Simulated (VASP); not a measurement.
# Sn17S16 (a cell with a defect) in VASP: single point with PBE

Aim: the single point of Sn17S16 (a cell with a defect) with PBE.

Everything below comes from runs of VASP 6.6.1. Logs are shortened: lines on timing, memory, paths and dates and some standing lists are left out, and cuts for length are marked.

## Step 1: The cell of the first run

The cell holds a defect, 33 atoms: a = 8.913 Å, b = 9.196 Å, c = 11.447 Å, α = 90.00°, β = 90.00°, γ = 118.99°.

## Step 2: Single point, PBE (with an interstitial atom, then relaxed in part)

The input, INCAR:

```
  ALGO = Normal
  EDIFF = 1E-6
  ENCUT = 520
  GGA = PE
  ISIF = 2
  ISMEAR = 0
  LASPH = True
  LCHARG = True
  LELF = True
  LREAL = Auto
  LVHAR = True
  LWAVE = False
  NBANDS = 189
  NELM = 100
  PREC = Accurate
  SIGMA = 0.01
```

The input, KPOINTS:

```
k-points
0
Gamma
  2 2 2
```

The input, POSCAR:

```
Sn17S16
1.0
    0.0000000000      0.0000000000      8.9131338925
    0.0000000000     -8.0445141015     -4.4565669463
   11.4474430525      0.0000000000      0.0000000000
Sn S
17 16
Direct
    0.3670770819      0.3709480617      0.6156607524
    0.8711290202      0.3790519383      0.6156607524
    0.0895773562      0.8750000000      0.5896148827
    0.6259130527      0.8750000000      0.6293884137
    0.3770922233      0.1254899880      0.3882831451
    0.8785666402      0.1319206590      0.3914102583
    0.1266022353      0.6245100120      0.3882831451
    0.6216459813      0.6180793410      0.3914102583
    0.5700785081      0.1861990371      0.8694560499
    1.0079730135      0.1111563634      0.8727553293
    0.2588794710      0.5638009629      0.8694560499
    0.7718166500      0.6388436366      0.8727553293
    0.2437271688      0.3751105105      0.1318555617
    0.7436166584      0.3748894895      0.1318555617
   -0.0068528318      0.8750000000      0.1325218326
    0.5415147835      0.8750000000      0.1493845962
    0.2938955035      0.8750000000     -0.0268962038
    0.2017436481      0.3807833160      0.3597398967
    0.6959603321      0.3692166840      0.3597398967
    0.9404413579      0.8750000000      0.3619264642
    0.4528282350      0.8750000000      0.3657507909
    0.5512162239      0.1245657352      0.6487765428
    0.0350504230      0.1349005338      0.6394017923
    0.3016504887      0.6254342648      0.6487765428
    0.7751498892      0.6150994662      0.6394017923
    0.3160415363      0.1291293942      0.1635401759
    0.8456709118      0.1360230626      0.1595715159
    0.0619121422      0.6208706058      0.1635401759
    0.5846478492      0.6139769374      0.1595715159
    0.4220672359      0.3741934895      0.8439404360
    0.9228737464      0.3758065105      0.8439404360
    0.0977572013      0.8750000000      0.8140416417
    0.6752362631      0.8750000000      0.8571513359
```

Potentials or basis: VASP PAW PBE potentials, release 64 (Sn_d, S).

The run is started by

```console
cat potpaw_PBE.64/Sn_d/POTCAR potpaw_PBE.64/S/POTCAR > POTCAR
mpirun -np 1 vasp_std > vasp.out
```

OUTCAR:

```text
EDIFF = 1E-6
   ENCUT = 520
   GGA = PE
   ISIF = 2
   ISMEAR = 0
   LASPH = True
   LREAL = Auto
   NELM = 100
   PREC = Accurate

 ion  position               nearest neighbor table
   1  0.367  0.371  0.616-  30 2.66  24 2.70  23 2.71  25 3.23   8 3.45   5 3.47
   2  0.871  0.379  0.616-  31 2.66  22 2.70  25 2.71  23 3.23   6 3.45   7 3.47
   3  0.090  0.875  0.590-  32 2.57  25 2.72  23 2.72  20 2.93   5 3.39   7 3.39
   4  0.626  0.875  0.629-  33 2.64  24 2.69  22 2.69  23 3.25  25 3.25   6 3.59   8 3.59
   5  0.377  0.125  0.388-  26 2.63  19 2.65  21 2.71   3 3.39   1 3.47
   6  0.879  0.132  0.391-  27 2.67  20 2.70  18 2.70  23 3.16   2 3.45   4 3.59
   7  0.127  0.625  0.388-  28 2.63  18 2.65  21 2.71   3 3.39   2 3.47
   8  0.622  0.618  0.391-  29 2.67  20 2.70  19 2.70  25 3.16   1 3.45   4 3.59
   9  0.570  0.186  0.869-  22 2.58  30 2.65  31 2.77  17 2.97  14 3.44  12 3.65
  10  0.008  0.111  0.873-  23 2.68  33 2.70  32 2.74  31 2.90  15 3.65  11 3.65
  11  0.259  0.564  0.869-  24 2.58  31 2.65  30 2.77  17 2.97  13 3.44  10 3.65
  12  0.772  0.639  0.873-  25 2.68  33 2.70  32 2.74  30 2.90  15 3.65   9 3.65
  13  0.244  0.375  0.132-  18 2.64  26 2.66  29 2.77  27 3.16  11 3.44
  14  0.744  0.375  0.132-  19 2.64  28 2.66  27 2.77  29 3.16   9 3.44
  15  0.993  0.875  0.133-  20 2.67  26 2.71  28 2.71  17 3.24  29 3.26  27 3.26  10 3.65  12 3.65

  16  0.542  0.875  0.149-  21 2.60  27 2.61  29 2.61  17 2.99
  17  0.294  0.875  0.973-  32 2.52   9 2.97  11 2.97  16 2.99  28 3.13  26 3.13  15 3.24
  18  0.202  0.381  0.360-  13 2.64   7 2.65   6 2.70
  19  0.696  0.369  0.360-  14 2.64   5 2.65   8 2.70
  20  0.940  0.875  0.362-  15 2.67   8 2.70   6 2.70   3 2.93
  21  0.453  0.875  0.366-  16 2.60   7 2.71   5 2.71
  22  0.551  0.125  0.649-   9 2.58   4 2.69   2 2.70
  23  0.035  0.135  0.639-  10 2.68   1 2.71   3 2.72   6 3.16   2 3.23   4 3.25
  24  0.302  0.625  0.649-  11 2.58   4 2.69   1 2.70
  25  0.775  0.615  0.639-  12 2.68   2 2.71   3 2.72   8 3.16   1 3.23   4 3.25
  26  0.316  0.129  0.164-   5 2.63  13 2.66  15 2.71  17 3.13
  27  0.846  0.136  0.160-  16 2.61   6 2.67  14 2.77  13 3.16  15 3.26
  28  0.062  0.621  0.164-   7 2.63  14 2.66  15 2.71  17 3.13
  29  0.585  0.614  0.160-  16 2.61   8 2.67  13 2.77  14 3.16  15 3.26
  30  0.422  0.374  0.844-   9 2.65   1 2.66  11 2.77  12 2.90
  31  0.923  0.376  0.844-  11 2.65   2 2.66   9 2.77  10 2.90
  32  0.098  0.875  0.814-  17 2.52   3 2.57  10 2.74  12 2.74
  33  0.675  0.875  0.857-   4 2.64  12 2.70  10 2.70

  LATTYP: Found a base centered orthorhombic cell.
 ALAT       =     8.9131338925
 B/A-ratio  =     1.8050921704
 C/A-ratio  =     1.2843342410

  Lattice vectors:

 A1 = (   0.0000000000,   8.0445141015,   4.4565669463)
 A2 = (   0.0000000000,  -8.0445141015,   4.4565669462)
 A3 = (  11.4474430525,   0.0000000000,   0.0000000000)

Analysis of symmetry for initial positions (statically):
=====================================================================
 Subroutine PRICEL returns:
 Original cell was already a primitive cell.

 Routine SETGRP: Setting up the symmetry group for a
 base centered orthorhombic supercell.

 Subroutine GETGRP returns: Found  2 space group operations
 (whereof  1 operations were pure point group operations)
 out of a pool of  8 trial point group operations.

The static configuration has the point symmetry C_1 .
 The point group associated with its full space group is C_1h.

Analysis of symmetry for dynamics (positions and initial velocities):
=====================================================================
 Subroutine PRICEL returns:
 Original cell was already a primitive cell.

 Routine SETGRP: Setting up the symmetry group for a
 base centered orthorhombic supercell.

 Subroutine GETGRP returns: Found  2 space group operations
 (whereof  1 operations were pure point group operations)
 out of a pool of  8 trial point group operations.

The dynamic configuration has the point symmetry C_1 .
 The point group associated with its full space group is C_1h.

 Subroutine INISYM returns: Found  2 space group operations
 (whereof  1 operations are pure point group operations),
 and found     1 'primitive' translations

----------------------------------------------------------------------------------------

                                     Primitive cell

  volume of cell :     820.8026

  direct lattice vectors                    reciprocal lattice vectors
     0.000000000  0.000000000  8.913133892     0.000000000 -0.062154158  0.112193984
     0.000000000 -8.044514102 -4.456566946     0.000000000 -0.124308316  0.000000000
    11.447443053  0.000000000  0.000000000     0.087355752  0.000000000  0.000000000

[... 83 lines left out ...]

  Cartesian coordinates                     Fractional coordinates (reciprocal lattice)
     0.000000000 -0.031077079  0.056096992     0.500000000  0.000000000  0.000000000
     0.000000000 -0.062154158  0.000000000     0.000000000  0.500000000  0.000000000
     0.043677876  0.000000000  0.000000000     0.000000000  0.000000000  0.500000000

  Length of vectors
     0.064130003  0.062154158  0.043677876

  Shift w.r.t. Gamma in fractional coordinates (k-lattice)
     0.000000000  0.000000000  0.000000000

 Subroutine IBZKPT returns following result:
 ===========================================

 Found      6 irreducible k-points:

 Following reciprocal coordinates:
            Coordinates               Weight
  0.000000  0.000000  0.000000      1.000000
  0.500000  0.000000  0.000000      2.000000
  0.000000  0.500000  0.000000      1.000000
  0.000000  0.000000  0.500000      1.000000
  0.500000  0.000000  0.500000      2.000000
  0.000000  0.500000  0.500000      1.000000
   k-points           NKPTS =      6   k-points in BZ     NKDIM =      6   number of bands    NBANDS=    189
   number of dos      NEDOS =    301   number of ions     NIONS =     33
   total plane-waves  NPLWV = 441000
   dimension x,y,z NGX =    70 NGY =   70 NGZ =   90
   dimension x,y,z NGXF=   140 NGYF=  140 NGZF=  180
   ions per type =              17  16
   NGX,Y,Z   is equivalent  to a cutoff of  13.06, 12.65, 13.07 a.u.
   NGXF,Y,Z  is equivalent  to a cutoff of  26.11, 25.31, 26.14 a.u.
 SYSTEM =  unknown system
   PREC   = accura    normal or accurate (medium, high low for compatibility)
   ISTART =      0    job   : 0-new  1-cont  2-samecut
   ICHARG =      2    charge: 1-file 2-atom 10-const
   ISPIN  =      1    spin polarized calculation?
   LNONCOLLINEAR =      F non collinear calculations
   LSORBIT =      F    spin-orbit coupling
   LASPH  =      T    aspherical Exc in radial PAW
   ENCUT  =  520.0 eV  38.22 Ry    6.18 a.u.  16.57 17.10 21.28*2*pi/ulx,y,z
   NELM   =    100;   NELMIN=  2; NELMDL= -5     # of ELM steps
   EDIFF  = 0.1E-05   stopping-criterion for ELM
   LREAL  =      T    real-space projection
   EDIFFG = 0.1E-04   stopping-criterion for IOM
   NSW    =      0    number of steps for IOM
   IBRION =     -1    ionic relax: 0-MD 1-quasi-New 2-CG
   NFREE  =      0    steps in history (QN), initial steepest desc. (CG)
   ISIF   =      2    stress and relaxation
   ISYM   =      2    0-nonsym 1-usesym 2-fastsym
   POTIM  = 0.5000    time-step for ionic-motion
   TEBEG  =    0.0;   TEEND  =   0.0 temperature during run
   PSTRESS=    0.0 pullay stress
   NELECT =     334.0000    total number of electrons
   NUPDOWN=      -1.0000    fix difference up-down
   EMIN   =  10.00;   EMAX   =-10.00  energy-range for DOS
   EFERMI =   0.00;   METHOD = LEGACY
   ISMEAR =     0;   SIGMA  =   0.01  broadening in eV -4-tet -1-fermi 0-gaus
   EFERMI_NEDOS =   21; number of points for ismear=-14 and -15
   IALGO  =     38    algorithm
   IMIX   =      4    mixing-type and parameters
     AMIX     =   0.40;   BMIX     =  1.00
     AMIX_MAG =   1.60;   BMIX_MAG =  1.00
  volume/ion in A,a.u.               =      24.87       167.85
  Fermi-wavevector in a.u.,A,eV,Ry     =   1.213139  2.292501 20.023795  1.471707
  Thomas-Fermi vector in A             =   2.348601
   LORBIT       =      0    0 simple, 1 ext, 2 COOP (PROOUT), +10 PAW based schemes
   GGA     = PE    functional components
   LHFCALC =     F    Hartree Fock is set to
   AEXX    =    0.0000 exact exchange contribution
   IVDW    =     0    specifies the selected vdW correction
   LEPSILON=     F    determine dielectric tensor
   LRPA    =     F    only Hartree local field effects (RPA)
 non-spin polarized calculation
 Gauss-broadening in eV      SIGMA  =   0.01
  energy-cutoff  :      520.00
  volume of cell :      820.80
 maximum number of plane-waves:     22124
 NGX is ok and might be reduce to    70

 number of electron     334.0000016 magnetization

 Free energy of the ion-electron system (eV)
  ---------------------------------------------------
  ext. energy  EPLUGINS =         0.00000000
  ---------------------------------------------------
  free energy    TOTEN  =      -143.02171239 eV

  energy without entropy =     -143.02030192  energy(sigma->0) =     -143.02100716

 E-fermi :   6.8048     XC(G=0):  -9.7275

 val. band max:        6.7147591739   @ k =   0.0000   0.5000   0.0000
 cond. band min:       6.8047681750   @ k =   0.5000   0.0000   0.0000
 fundamental gap:      0.0900090011
 Fermi energy:         6.8047681750

 k-point     1 :       0.0000    0.0000    0.0000
  band No.  band energies     occupation
      1     -15.4126      2.00000
      2     -15.4103      2.00000
      3     -15.3986      2.00000
      4     -15.3849      2.00000
      5     -15.3798      2.00000
      6     -15.3784      2.00000
[... 1081 lines left out ...]
    178       8.2217      0.00000
    179       8.3891      0.00000
 [bands above 179 left out]

------------------------ aborting loop because EDIFF is reached ----------------------------------------

  FORCE on cell =-STRESS in cart. coord.  units (eV):
  Direction    XX          YY          ZZ          XY          YZ          ZX
  --------------------------------------------------------------------------------------
  -------------------------------------------------------------------------------------
  Total       14.6217402      8.5486145      8.6238177      0.0000000      0.0000000      2.3142756
  in kB       28.5411130     16.6865892     16.8333833      0.0000000      0.0000000      4.5173831
  external PRESSURE =      20.6870285 kB  Pullay stress =       0.0000000 kB

 VOLUME and BASIS-vectors are now :
 -----------------------------------------------------------------------------
  energy-cutoff  :      520.00
  volume of cell :      820.80
      direct lattice vectors                 reciprocal lattice vectors
     0.000000000  0.000000000  8.913133892     0.000000000 -0.062154158  0.112193984
     0.000000000 -8.044514102 -4.456566946     0.000000000 -0.124308316  0.000000000
    11.447443053  0.000000000  0.000000000     0.087355752  0.000000000  0.000000000

 POSITION                                       TOTAL-FORCE (eV/Angst)
 -----------------------------------------------------------------------------------
      7.04774     -2.98410      1.61865        -0.003845     -0.000416      0.009311
      7.04774     -3.04929      6.07522        -0.003845      0.000416      0.009311
      6.74958     -7.03895     -3.10108        -0.000422     -0.000000      0.006754
      7.20489     -7.03895      1.67935        -0.004222     -0.000000      0.011963
      4.44485     -1.00951      2.80182         0.004024     -0.004103     -0.004980
      4.48065     -1.06124      7.24287        -0.000220     -0.000647     -0.005515
[... 25 lines left out ...]
      9.31870     -7.03895     -3.02817         0.000760     -0.000000      0.010510
      9.81219     -7.03895      2.11898        -0.001953     -0.000000     -0.005714
 -----------------------------------------------------------------------------------
    total drift:                               -0.003937      0.000018     -0.005000

  FREE ENERGIE OF THE ION-ELECTRON SYSTEM (eV)
  ---------------------------------------------------
  free  energy   TOTEN  =      -143.0217123950 eV

  energy  without entropy=     -143.0203019210  energy(sigma->0) =     -143.02100716
```

Run time: 17 min. Hardware: 1 thread of AMD EPYC 9R45 (Zen 5), shared host; peak memory 1.1 GiB.

Results:

```yaml
Free_energy: -143.0217 eV
Pressure: 2.1 GPa
Largest_force: 0.017 eV/Å
Band_gap_on_the_k_mesh: zero (bands 167 and 168 overlap by 0.17 eV)
```

Forces on the atoms (eV/Å):
```
Sn  -0.004  0.000  0.009
Sn  -0.004  0.000  0.009
Sn   0.000  0.000  0.007
Sn  -0.004  0.000  0.012
Sn   0.004 -0.004 -0.005
Sn   0.000 -0.001 -0.006
Sn   0.004  0.004 -0.005
Sn   0.000  0.001 -0.006
Sn   0.000  0.000 -0.004
Sn   0.009  0.001  0.004
Sn   0.000  0.000 -0.004
Sn   0.009 -0.001  0.004
Sn  -0.004  0.003 -0.004
Sn  -0.004 -0.003 -0.004
Sn  -0.001  0.000  0.002
Sn  -0.012  0.000 -0.012
Sn  -0.003  0.000 -0.015
S    0.001 -0.001  0.006
S    0.001  0.001  0.006
S   -0.005  0.000  0.006
S    0.002  0.000  0.005
S    0.005  0.000 -0.006
S    0.002  0.002 -0.008
S    0.005  0.000 -0.006
S    0.002 -0.002 -0.008
S   -0.001  0.000  0.002
S    0.000  0.001  0.008
S   -0.001  0.000  0.002
S    0.000 -0.001  0.008
S    0.002  0.002 -0.002
S    0.002 -0.002 -0.002
S    0.001  0.000  0.011
S   -0.002  0.000 -0.006
```

Caveat: the k points lie up to 0.40 Å⁻¹ apart; the cell differs from its parent crystal (with an interstitial atom, then relaxed in part); spin-orbit coupling is left out, which moves the levels of the heavy elements.

The gap in the log of VASP goes by the Fermi energy; the results here count the filled bands.